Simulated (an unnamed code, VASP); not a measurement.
**One calculation of BeGe, two programs**

File INCAR:

```
SYSTEM = BeGe
ALGO = Normal
EDIFF = 1E-6
ENCUT = 520
GGA = PE
ISIF = 2
ISMEAR = 0
LASPH = .True.
LCHARG = .False.
LREAL = .False.
LWAVE = .False.
NBANDS = 24
NELM = 100
PREC = Accurate
SIGMA = 0.1
```

KPOINTS

```
k-points
0
Gamma
  6 6 2
  0 0 0
```

Contents of POSCAR:

```
BeGe
1.0
    2.9560149700      0.0000000000      0.0000000000
   -1.4780074900      2.5599840600      0.0000000000
    0.0000000000      0.0000000000      7.5815876400
Be Ge
2 2
Direct
    0.6666666700      0.3333333300      0.8927791700
    0.3333333300      0.6666666700      0.1072208300
    0.3333333300      0.6666666700      0.6433791400
    0.6666666700      0.3333333300      0.3566208600
```

Input for the unnamed code:

```yaml
crystal:
  lattice:
    - [2.95601497, 0.0, 0.0]
    - [-1.47800749, 2.55998406, 0.0]
    - [0.0, 0.0, 7.58158764]
  atoms:
    - { symbol: Be, position: [0.66666667, 0.33333333, 0.89277917] }
    - { symbol: Be, position: [0.33333333, 0.66666667, 0.10722083] }
    - { symbol: Ge, position: [0.33333333, 0.66666667, 0.64337914] }
    - { symbol: Ge, position: [0.66666667, 0.33333333, 0.35662086] }
basis:
  ecutwfc: 420
kpoints:
  mp_grid: { grid: [6, 6, 2] }
hamiltonian:
  xc: pbe
scf:
  occupations: { method: gaussian, width: 0.1 }
  lower_state_search: "off"
output:
  forces: true
  stress: true
  eigenvalues: true
```

Alike in both runs: task single point; functional PBE; k mesh 6 × 6 × 2; occupations gaussian, width 0.1 eV; no spin polarisation.

|  | VASP | unnamed code |
| --- | --- | --- |
| version | VASP 6.6.1 | unnamed code |
| potentials or method | VASP PAW PBE potentials, release 64 (Be, Ge_d) | scalar-relativistic, plane waves, PAW |
| plane-wave cutoff (eV) | 520 | 420 |
| valence electrons in the cell | 32 | 32 |

The unnamed code gave:

```
gap on the k mesh at the Fermi level (eV)                     : none
pressure (GPa)                                                : 0.5
traceless stress, the component that is largest in VASP (GPa) : -1.22
rms of the force components (eV/Å)                            : 0.238
```

Q: Estimate VASP's values.

A: gap on the k mesh at the Fermi level (eV): none; pressure (GPa): 0.5; traceless stress, the component that is largest in VASP (GPa): -1.23; rms of the force components (eV/Å): 0.239.

Atom by atom the forces differ by 0.002 eV/Å (rms over components). A gap of «none» marks a metal or a gap that the smearing closes. The functional is the same, so the differences come from potentials, cutoffs and numerics.

The k mesh is coarse, so the values compare programs but aren't converged.

Run times:

- unnamed code: 1.1 s of wall time on 1 thread of an Arm Neoverse V2, started by `dft run input.yaml --threads 1 --pin off --max-ram 2048MiB --backend cpu --events-out ev --progress --plain --runs-dir out`.

Each time is that of a single run on a shared host, so it is rough. A run may also have computed things that aren't shown. The unnamed code was a development build.
